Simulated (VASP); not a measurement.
# BeCdS4 in VASP: notebook

Runs on BeCdS4. Level: PBE. Tasks: single point.

All numbers are computed with VASP 6.6.1; they aren't measurements. Logs are shortened: lines on timing, memory, paths and dates and some standing lists are left out, and cuts for length are marked.

### 1 The cell of the first run

The structure is monoclinic, space group C2 (No. 5). Conventional cell: a = 7.413 Å, b = 7.299 Å, c = 5.138 Å, α = 90.00°, β = 116.01°, γ = 90.00°. Be (site symmetry 2) has 4 S at 2.11 to 2.16 Å within 2.8 Å. Cd (site symmetry 2) has 8 S at 2.63 to 3.57 Å and 4 Be at 3.61 to 3.64 Å within 3.7 Å. Within 3.0 Å of S (site symmetry 1) lie 2 S at 2.15 to 2.81 Å and 1 Be at 2.16 Å and 2 Cd at 2.63 to 2.98 Å. Within 2.9 Å of S (site symmetry 1) lie 1 Be at 2.11 Å and 2 S at 2.15 to 2.81 Å and 1 Cd at 2.64 Å. Within 2.9 Å of S (site symmetry 1) lie 1 Be at 2.11 Å and 2 S at 2.15 to 2.81 Å and 1 Cd at 2.64 Å. S (site symmetry 1) has 2 S at 2.15 to 2.81 Å and 1 Be at 2.16 Å and 2 Cd at 2.63 to 2.98 Å within 3.0 Å.

### 2 Single point, PBE

Contents of INCAR:

```
PREC = Accurate
ENCUT = 520
EDIFF = 1E-6
ISMEAR = 0
SIGMA = 0.1
LREAL = False
LASPH = True
NELM = 80
ALGO = Normal
ISIF = 2
LWAVE = False
LCHARG = False
GGA = PE
NBANDS = 50
```

Contents of KPOINTS:

```
regular mesh
0
Gamma
  4 4 2
```

Contents of POSCAR:

```
BeCdS4
1.0
   -2.2416799511      0.0000000000      4.6235577925
   -3.7063684570     -3.6493595696      0.0091860138
    5.1710569629     -7.2987191393      4.6051857649
Be Cd S
2 2 8
Direct
    0.6854585427      0.6290829146      0.3145414573
    0.1854585427      0.6290829146      0.8145414573
    0.0113474269      0.9773051463      0.4886525731
    0.5113474269      0.9773051463      0.9886525731
    0.2970134925      0.5720774513      0.0152578687
    0.7970134925      0.5720774513      0.5152578687
    0.9130491934      0.7689668360      0.1372449772
    0.4130491934      0.7689668360      0.6372449772
    0.5652224114      0.2744899543      0.3844834180
    0.0652224114      0.2744899543      0.8844834180
    0.4016899131      0.0305157375      0.2860387257
    0.9016899131      0.0305157375      0.7860387257
```

Potentials or basis: VASP PAW PBE potentials, release 64 (Be, Cd, S).

Started as:

```
> cat potpaw_PBE.64/Be/POTCAR potpaw_PBE.64/Cd/POTCAR potpaw_PBE.64/S/POTCAR > POTCAR
> mpirun -np 1 vasp_std > vasp.out
```

OUTCAR:

```text
PREC = Accurate
   ENCUT = 520
   EDIFF = 1E-6
   ISMEAR = 0
   LREAL = False
   LASPH = True
   NELM = 80
   ISIF = 2
   GGA = PE

 ion  position               nearest neighbor table
   1  0.685  0.629  0.315-   7 2.11   9 2.11   6 2.16  11 2.16
   2  0.185  0.629  0.815-   8 2.11  10 2.11   5 2.16  12 2.16
   3  0.011  0.977  0.489-  11 2.63   6 2.63   9 2.64   8 2.64   6 2.98  12 2.98
   4  0.511  0.977  0.989-  12 2.63   5 2.63  10 2.64   7 2.64   5 2.98  11 2.98
   5  0.297  0.572  0.015-   7 2.15   2 2.16   4 2.63   4 2.98
   6  0.797  0.572  0.515-   8 2.15   1 2.16   3 2.63   3 2.98
   7  0.913  0.769  0.137-   1 2.11   5 2.15   4 2.64
   8  0.413  0.769  0.637-   2 2.11   6 2.15   3 2.64
   9  0.565  0.274  0.384-   1 2.11  11 2.15   3 2.64
  10  0.065  0.274  0.884-   2 2.11  12 2.15   4 2.64
  11  0.402  0.031  0.286-   9 2.15   1 2.16   3 2.63   4 2.98
  12  0.902  0.031  0.786-  10 2.15   2 2.16   4 2.63   3 2.98

  Warning from LATTYP: Got some problem with cell dimensions!
  Tried to take original basis but could not verify dimensions!
  LATTYP: Found a triclinic cell.
 ALAT       =    17.6919798618
 B/A-ratio  =     0.4734417571
 C/A-ratio  =     1.1197732251
 COS(alpha) =     0.0019777168
 COS(beta)  =     0.5517713744
 COS(gamma) =     0.8307314254

  Lattice vectors:

 A1 = ( -17.0671537791,   0.0000000001,   4.6603018477)
 A2 = (  -5.9480484081,  -3.6493595696,   4.6327438063)
 A3 = ( -12.5837938769,  14.5974382786,  -4.5868137373)

Analysis of symmetry for initial positions (statically):
=====================================================================
 Subroutine PRICEL returns following result:

  LATTYP: Found a base centered monoclinic cell.
 ALAT       =     7.4127596810
 B/A-ratio  =     0.9846156429
 C/A-ratio  =     0.6931734362
 COS(beta)  =    -0.4384952070

  Lattice vectors:

 A1 = (   3.7063684570,  -3.6493595696,  -0.0091860138)
 A2 = (   3.7063684570,   3.6493595696,  -0.0091860138)
 A3 = (  -2.2416799511,  -0.0000000000,   4.6235577925)

   2 primitive cells build up your supercell.

 Routine SETGRP: Setting up the symmetry group for a
 triclinic supercell.

 Subroutine GETGRP returns: Found  1 space group operations
 (whereof  1 operations were pure point group operations)
 out of a pool of  2 trial point group operations.

The static configuration has the point symmetry C_1 .

Analysis of symmetry for dynamics (positions and initial velocities):
=====================================================================
 Subroutine PRICEL returns following result:

  LATTYP: Found a base centered monoclinic cell.
 ALAT       =     7.4127596810
 B/A-ratio  =     0.9846156429
 C/A-ratio  =     0.6931734362
 COS(beta)  =    -0.4384952070

  Lattice vectors:

 A1 = (   3.7063684570,  -3.6493595696,  -0.0091860138)
 A2 = (   3.7063684570,   3.6493595696,  -0.0091860138)
 A3 = (  -2.2416799511,  -0.0000000000,   4.6235577925)

   2 primitive cells build up your supercell.

 Routine SETGRP: Setting up the symmetry group for a
 triclinic supercell.

 Subroutine GETGRP returns: Found  1 space group operations
 (whereof  1 operations were pure point group operations)
 out of a pool of  2 trial point group operations.

The dynamic configuration has the point symmetry C_1 .

 Subroutine INISYM returns: Found  1 space group operations
 (whereof  1 operations are pure point group operations),
 and found     2 'primitive' translations

----------------------------------------------------------------------------------------

                                     Primitive cell

  volume of cell :     124.9250

  direct lattice vectors                    reciprocal lattice vectors
     3.706368457 -3.649359570 -0.009186014     0.135065240 -0.137010341  0.065484861
     3.706368457  3.649359570 -0.009186014     0.135065240  0.137010341  0.065484861
    -2.241679951 -0.000000000  4.623557792     0.000536691  0.000000000  0.216543868

  length of vectors
     5.201449489  5.201449489  5.138328100     0.203230706  0.203230706  0.216544533

  position of ions in fractional coordinates (direct lattice)
     0.629082915  0.370917085  0.000000000
     0.977305146  0.022694854  0.500000000
     0.030515737  0.427922549  0.312271361
     0.274489954  0.231033164  0.050294171
     0.768966836  0.725510046  0.949705829
     0.572077451  0.969484263  0.687728639

  ion indices of the primitive-cell ions
   primitive index   ion index
                 1           1
                 2           3
                 3           6
                 4           7
                 5           9
                 6          11

----------------------------------------------------------------------------------------

 KPOINTS: regular mesh

Automatic generation of k-mesh.
 Grid dimensions read from file:
 generate k-points for:    4    4    2

 Generating k-lattice:

  Cartesian coordinates                     Fractional coordinates (reciprocal lattice)
    -0.016748982  0.017126293  0.045950359     0.250000000 -0.000000000  0.000000000
    -0.033766310 -0.034252585 -0.016371215     0.000000000  0.250000000 -0.000000000
     0.033766310 -0.034252585  0.016371215     0.000000000 -0.000000000  0.500000000

  Length of vectors
     0.051819628  0.050807676  0.050807676

  Shift w.r.t. Gamma in fractional coordinates (k-lattice)
     0.000000000  0.000000000  0.000000000

 Subroutine IBZKPT returns following result:
 ===========================================

 Found     20 irreducible k-points:

 Following reciprocal coordinates:
            Coordinates               Weight
  0.000000  0.000000  0.000000      1.000000
  0.250000  0.000000 -0.000000      2.000000
  0.500000  0.000000 -0.000000      1.000000
  0.000000  0.250000  0.000000      2.000000
  0.250000  0.250000  0.000000      2.000000
  0.500000  0.250000 -0.000000      2.000000
[... 12 lines left out ...]
  0.250000  0.500000  0.500000      2.000000
  0.500000  0.500000  0.500000      1.000000
   k-points           NKPTS =     20   k-points in BZ     NKDIM =     20   number of bands    NBANDS=     50
   number of dos      NEDOS =    301   number of ions     NIONS =     12
   total plane-waves  NPLWV = 128000
   dimension x,y,z NGX =    40 NGY =   40 NGZ =   80
   dimension x,y,z NGXF=    80 NGYF=   80 NGZF=  160
   ions per type =               2   2   8
   NGX,Y,Z   is equivalent  to a cutoff of  12.94, 12.78, 13.22 a.u.
   NGXF,Y,Z  is equivalent  to a cutoff of  25.88, 25.57, 26.44 a.u.
 SYSTEM =  unknown system
   PREC   = accura    normal or accurate (medium, high low for compatibility)
   ISTART =      0    job   : 0-new  1-cont  2-samecut
   ICHARG =      2    charge: 1-file 2-atom 10-const
   ISPIN  =      1    spin polarized calculation?
   LNONCOLLINEAR =      F non collinear calculations
   LSORBIT =      F    spin-orbit coupling
   LASPH  =      T    aspherical Exc in radial PAW
   ENCUT  =  520.0 eV  38.22 Ry    6.18 a.u.   9.55  9.67 18.71*2*pi/ulx,y,z
   NELM   =     80;   NELMIN=  2; NELMDL= -5     # of ELM steps
   EDIFF  = 0.1E-05   stopping-criterion for ELM
   LREAL  =      F    real-space projection
   EDIFFG = 0.1E-04   stopping-criterion for IOM
   NSW    =      0    number of steps for IOM
   IBRION =     -1    ionic relax: 0-MD 1-quasi-New 2-CG
   NFREE  =      0    steps in history (QN), initial steepest desc. (CG)
   ISIF   =      2    stress and relaxation
   ISYM   =      2    0-nonsym 1-usesym 2-fastsym
   POTIM  = 0.5000    time-step for ionic-motion
   TEBEG  =    0.0;   TEEND  =   0.0 temperature during run
   PSTRESS=    0.0 pullay stress
   NELECT =      76.0000    total number of electrons
   NUPDOWN=      -1.0000    fix difference up-down
   EMIN   =  10.00;   EMAX   =-10.00  energy-range for DOS
   EFERMI =   0.00;   METHOD = LEGACY
   ISMEAR =     0;   SIGMA  =   0.10  broadening in eV -4-tet -1-fermi 0-gaus
   EFERMI_NEDOS =   21; number of points for ismear=-14 and -15
   IALGO  =     38    algorithm
   IMIX   =      4    mixing-type and parameters
     AMIX     =   0.40;   BMIX     =  1.00
     AMIX_MAG =   1.60;   BMIX_MAG =  1.00
  volume/ion in A,a.u.               =      20.82       140.51
  Fermi-wavevector in a.u.,A,eV,Ry     =   1.100997  2.080583 16.492914  1.212195
  Thomas-Fermi vector in A             =   2.237417
   LORBIT       =      0    0 simple, 1 ext, 2 COOP (PROOUT), +10 PAW based schemes
   GGA     = PE    functional components
   LHFCALC =     F    Hartree Fock is set to
   AEXX    =    0.0000 exact exchange contribution
   IVDW    =     0    specifies the selected vdW correction
   LEPSILON=     F    determine dielectric tensor
   LRPA    =     F    only Hartree local field effects (RPA)
 non-spin polarized calculation
 Gauss-broadening in eV      SIGMA  =   0.10
  energy-cutoff  :      520.00
  volume of cell :      249.85
 maximum number of plane-waves:      6767
 NGX is ok and might be reduce to    40

 number of electron      75.9999994 magnetization

 Free energy of the ion-electron system (eV)
  ---------------------------------------------------
  ext. energy  EPLUGINS =         0.00000000
  ---------------------------------------------------
  free energy    TOTEN  =       -45.53529924 eV

  energy without entropy =      -45.53529924  energy(sigma->0) =      -45.53529924

 E-fermi :   3.3440     XC(G=0):  -9.1627

 val. band max:        2.8638149583   @ k =   0.5000   0.2500   0.5000
 cond. band min:       4.0692934916   @ k =  -0.0000   0.2500   0.5000
 fundamental gap:      1.2054785333
 Fermi energy:         3.3439527973

 k-point     1 :       0.0000    0.0000    0.0000
  band No.  band energies     occupation
      1     -12.0535      2.00000
      2     -11.5757      2.00000
      3     -11.3007      2.00000
      4     -10.7191      2.00000
      5      -8.6594      2.00000
      6      -8.2635      2.00000
[... 42 lines left out ...]
     49       8.9487      0.00000
     50       9.3301      0.00000
[... 1005 lines left out ...]
     49       8.6900      0.00000
     50       8.7731      0.00000

------------------------ aborting loop because EDIFF is reached ----------------------------------------

  FORCE on cell =-STRESS in cart. coord.  units (eV):
  Direction    XX          YY          ZZ          XY          YZ          ZX
  --------------------------------------------------------------------------------------
  -------------------------------------------------------------------------------------
  Total        0.0721736     -0.2268142      0.0931099      0.0061513      0.0028912      0.1254817
  in kB        0.4628175     -1.4544592      0.5970726      0.0394456      0.0185402      0.8046583
  external PRESSURE =      -0.1315231 kB  Pullay stress =       0.0000000 kB

 VOLUME and BASIS-vectors are now :
 -----------------------------------------------------------------------------
  energy-cutoff  :      520.00
  volume of cell :      249.85
      direct lattice vectors                 reciprocal lattice vectors
    -2.241679951  0.000000000  4.623557792    -0.066995929  0.068505171  0.183801438
    -3.706368457 -3.649359570  0.009186014    -0.135065240 -0.137010341 -0.065484861
     5.171056963 -7.298719139  4.605185765     0.067532620 -0.068505171  0.032742431

 POSITION                                       TOTAL-FORCE (eV/Angst)
 -----------------------------------------------------------------------------------
     -2.24168     -4.59150      4.62356        -0.000070     -0.010857     -0.000572
      1.46469     -8.24086      4.61437        -0.000070     -0.010857     -0.000572
     -1.12084     -7.13308      2.31178         0.000234      0.010806     -0.000606
      0.34385    -10.78244      6.92615         0.000234      0.010806     -0.000606
     -2.70724     -2.19908      1.44878         0.038104     -0.061035     -0.048198
     -1.24255     -5.84844      6.06315         0.038104     -0.061035     -0.048198
     -4.18714     -3.80795      4.86064        -0.035977      0.061550      0.074691
     -0.48077     -7.45731      4.85145        -0.035977      0.061550      0.074691
     -0.29622     -3.80795      4.38648         0.034789      0.060491     -0.074050
      3.41015     -7.45731      4.37729         0.034789      0.060491     -0.074050
      0.46556     -2.19908      3.17478        -0.037081     -0.060955      0.048735
      1.93025     -5.84844      7.78915        -0.037081     -0.060955      0.048735
 -----------------------------------------------------------------------------------
    total drift:                                0.000221     -0.000431     -0.000131

  FREE ENERGIE OF THE ION-ELECTRON SYSTEM (eV)
  ---------------------------------------------------
  free  energy   TOTEN  =       -45.5352992401 eV

  energy  without entropy=      -45.5352992401  energy(sigma->0) =      -45.53529924
```

Wall time 12 min (1 thread of AMD EPYC 7R13, shared host); peak memory 0.42 GiB.

Results:

- Free energy: -45.5353 eV
- Pressure: 0.0 GPa
- Largest force: 0.103 eV/Å
- Band gap on the k mesh: 1.21 eV

Forces in eV/Å, atoms in the order of the input:
```
Be   0.000 -0.011 -0.001
Be   0.000 -0.011 -0.001
Cd   0.000  0.011 -0.001
Cd   0.000  0.011 -0.001
S    0.038 -0.061 -0.048
S    0.038 -0.061 -0.048
S   -0.036  0.062  0.075
S   -0.036  0.062  0.075
S    0.035  0.060 -0.074
S    0.035  0.060 -0.074
S   -0.037 -0.061  0.049
S   -0.037 -0.061  0.049
```

Stress tensor (GPa, compression positive):
```
 0.05  0.00  0.08
 0.00 -0.15  0.00
 0.08  0.00  0.06
```

### 3 Single point, PBE

Contents of INCAR:

```
SYSTEM = BeCdS4
PREC     = Accurate       ! precision mode
ENCUT    = 630            ! plane-wave cutoff, eV
EDIFF    = 1E-6           ! SCF threshold, eV
ISMEAR   = 0              ! smearing method
SIGMA    = 0.1            ! smearing width, eV
LREAL    = .False.        ! projectors in reciprocal space
LASPH    = .True.         ! aspherical terms in the spheres
NELM     = 120            ! most SCF steps
ALGO     = Normal         ! electronic algorithm
ISIF     = 2              ! what is computed and relaxed
LWAVE    = .False.        ! write WAVECAR
LCHARG   = .False.        ! write CHGCAR
GGA      = PE             ! functional
NBANDS   = 58             ! bands
GGA_COMPAT= .False.
```

Contents of KPOINTS:

```
regular mesh
0
Gamma
  4 4 2
  0 0 0
```

Contents of POSCAR:

```
BeCdS4
1.0
   -2.2412334710      0.0108502856      4.6276854024
   -3.7058271891     -3.6580416665      0.0006035570
    5.1580018458     -7.2931127236      4.5867247046
Be Cd S
2 2 8
Direct
    0.6846857405      0.6296749891      0.3147673170
    0.1849793272      0.6300334220      0.8149361194
    0.0119965154      0.9757371221      0.4876694080
    0.5123697889      0.9763910629      0.9875636172
    0.2955252910      0.5727164482      0.0161977812
    0.7951709431      0.5722757921      0.5159615540
    0.9127314279      0.7698067837      0.1373677686
    0.4127078055      0.7698242774      0.6373070240
    0.5658773885      0.2738702275      0.3846716167
    0.0662126143      0.2741817373      0.8847569171
    0.4024536431      0.0300608488      0.2855787654
    0.9028514746      0.0303033690      0.7856601515
```

Potentials or basis: VASP PAW PBE potentials, release 64 (Be, Cd_sv_GW, S).

Started as:

```
> cat potpaw_PBE.64/Be/POTCAR potpaw_PBE.64/Cd_sv_GW/POTCAR potpaw_PBE.64/S/POTCAR > POTCAR
> mpirun -np 1 vasp_std > vasp.out
```

Run time: 7.7 min. Hardware: 1 thread of Intel Xeon Platinum 8488C (Sapphire Rapids), shared host; peak memory 0.6 GiB.

The run converged. Its results:

```
Free energy            : -45.6917 eV
Pressure               : -0.2 GPa
Largest force          : 0.090 eV/Å
Band gap on the k mesh : 1.21 eV
```

Forces on the atoms (eV/Å):
```
Be  -0.001 -0.003 -0.003
Be   0.001 -0.001  0.000
Cd  -0.003  0.015 -0.001
Cd   0.004  0.011  0.000
S    0.020 -0.063 -0.039
S    0.022 -0.073 -0.032
S   -0.036  0.062  0.052
S   -0.035  0.065  0.051
S    0.035  0.063 -0.049
S    0.035  0.061 -0.050
S   -0.019 -0.068  0.035
S   -0.024 -0.069  0.035
```

Stress tensor (GPa, compression positive):
```
-0.12  0.00  0.10
 0.00 -0.29 -0.02
 0.10 -0.02 -0.18
```

Levels at points of the mesh, in eV from the valence-band top:
```csv
k point,band 42,band 43,band 44,band 45,band 46,band 47,band 48,band 49,band 50,band 51
"(0.00, 0.00, 0.00)",-1.56,-1.42,-1.18,-0.67,-0.64,1.68,1.84,2.82,2.98,3.21
"(0.50, 0.00, 0.00)",-1.36,-0.56,-0.56,-0.39,-0.39,2.12,2.12,2.68,2.68,3.27
"(0.00, 0.50, 0.00)",-1.44,-1.34,-0.66,-0.56,-0.17,1.67,1.82,2.48,2.54,3.38
"(0.50, 0.50, 0.00)",-1.08,-0.77,-0.77,0.00,0.00,2.55,2.55,2.74,2.74,3.67
"(0.00, 0.00, 0.50)",-1.63,-1.35,-1.35,-0.79,-0.79,2.00,2.00,2.46,2.47,3.63
"(0.50, 0.00, 0.50)",-1.27,-0.79,-0.69,-0.43,-0.12,1.64,2.49,2.72,2.98,2.99
"(0.00, 0.50, 0.50)",-1.58,-0.84,-0.84,-0.39,-0.39,1.79,1.79,2.16,2.17,3.75
"(0.50, 0.50, 0.50)",-1.13,-0.50,-0.43,-0.25,-0.11,2.57,2.69,2.72,2.98,3.32
```
